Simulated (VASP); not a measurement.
## Be3S5: single point with PBE

Crystal: Be3S5.

```
Be S
1.0
     6.97844    0.00000    0.00000
    -3.48922    6.04351    0.00000
     0.00000    0.00000    4.40482
Be S
3 5
Direct
  0.33333 0.66667 0.00000
  0.66667 0.33333 0.00000
  0.00000 0.00000 0.50000
  0.50000 0.00000 0.00000
  0.00000 0.50000 0.00000
  0.50000 0.50000 0.00000
  0.33333 0.66667 0.50000
  0.66667 0.33333 0.50000
```

The cell was generated, and may not be a known phase.

* Program: VASP 6.6.1
* Task: single point
* Functional: PBE
* Potentials or basis: VASP PAW PBE potentials, release 64 (Be, S)
* Cutoff: 600 eV
* k mesh: 3 × 3 × 3
* Occupations: gaussian, width 0.2 eV
* Spin: no spin polarisation
* Dipole correction: no
* Further INCAR settings: ALGO = Normal; EDIFF = 1e-06; NBANDS = 28

```yaml
Pressure: -0.4 GPa
Band_gap_on_the_k_mesh: zero (bands 18 and 19 overlap by 0.12 eV)
```

Stress tensor (GPa, compression positive):
```
-0.16  0.00  0.00
 0.00 -0.16  0.00
 0.00  0.00 -0.80
```

Levels at points of the mesh, in eV from the Fermi level:
| k point | band 16 | band 17 | band 18 | band 19 | band 20 | band 21 |
| --- | --- | --- | --- | --- | --- | --- |
| (0.00, 0.00, 0.00) | -1.20 | -0.87 | 0.02 | 0.13 | 0.13 | 1.31 |

It took 46 s on 1 thread of Intel Xeon 8481C, with other jobs on the host, peak memory 0.31 GiB.

Caveat: the k points lie up to 0.48 Å⁻¹ apart; semilocal functionals underestimate gaps, and a narrow one can read as zero.
